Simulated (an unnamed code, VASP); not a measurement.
Sn: VASP beside the unnamed code

Contents of POSCAR:

```
Sn
1.0
   -1.7967215098      1.7967215098      1.8912857998
    1.7967215098     -1.7967215098      1.8912857998
    1.7967215098      1.7967215098     -1.8912857998
Sn
1
Direct
    0.0000000000      0.0000000000      0.0000000000
```

INCAR.step1

```
ALGO = Normal
EDIFF = 1E-5
ENCUT = 550
GGA = PE
GGA_COMPAT = False
ISMEAR = 0
LASPH = True
LCHARG = False
LREAL = False
LWAVE = True
NBANDS = 13
NELM = 120
PREC = Accurate
SIGMA = 0.15
```

Contents of INCAR.step2:

```
ALGO = Normal
EDIFF = 1E-6
ENCUT = 550
GGA_COMPAT = False
ISIF = 2
ISMEAR = 0
ISTART = 1
LASPH = True
LCHARG = False
LMIXTAU = True
LREAL = False
LWAVE = False
METAGGA = R2SCAN
NBANDS = 13
NELM = 120
PREC = Accurate
SIGMA = 0.15
```

The input KPOINTS:

```
k-points
0
Gamma
  22 22 22
```

Input for the unnamed code:

```yaml
crystal:
  lattice:
    - [-1.7967215098, 1.7967215098, 1.8912857998]
    - [1.7967215098, -1.7967215098, 1.8912857998]
    - [1.7967215098, 1.7967215098, -1.8912857998]
  atoms:
    - { symbol: Sn, position: [0.0, 0.0, 0.0] }
basis:
  ecutwfc: 500
kpoints:
  mp_grid: { grid: [22, 22, 22] }
hamiltonian:
  xc: r2scan
scf:
  occupations: { method: gaussian, width: 0.15 }
output:
  forces: true
  stress: true
  eigenvalues: true
```

Change from the starting cell: strain -0.050 along x and y, +0.000 along z, atoms carried along.

Alike in both runs: task single point; functional r2SCAN; k mesh 22 × 22 × 22; occupations gaussian, width 0.15 eV; no spin polarisation.

|  | VASP | unnamed code |
| --- | --- | --- |
| version | VASP 6.6.1 | unnamed code |
| potentials or method | VASP PAW PBE potentials, release 64 (Sn_d) | scalar-relativistic, plane waves, PAW |
| plane-wave cutoff (eV) | 550 | 500 |
| valence electrons in the cell | 14 | 14 |

```tsv
	VASP	unnamed code	unnamed code less VASP
gap on the k mesh at the Fermi level (eV)	none	none	-
pressure (GPa)	6.5	6.4	-0.06
traceless stress, the component that is largest in VASP (GPa)	-0.17	-0.16	+0.007
```

VASP's potentials were made for PBE, not for r2SCAN. A gap of «none» marks a metal or a gap that the smearing closes.

Run times:

- unnamed code: 14 s of wall time on 2 threads of an Intel Xeon Platinum 8375C (Ice Lake), started by `dft run input.yaml --threads 2 --pin off --max-ram 5120MiB --backend cpu --events-out ev --progress --plain --runs-dir out`.

Each time is that of a single run on a shared host, so it is rough. A time includes anything else that the run computed. The unnamed code was a development build.
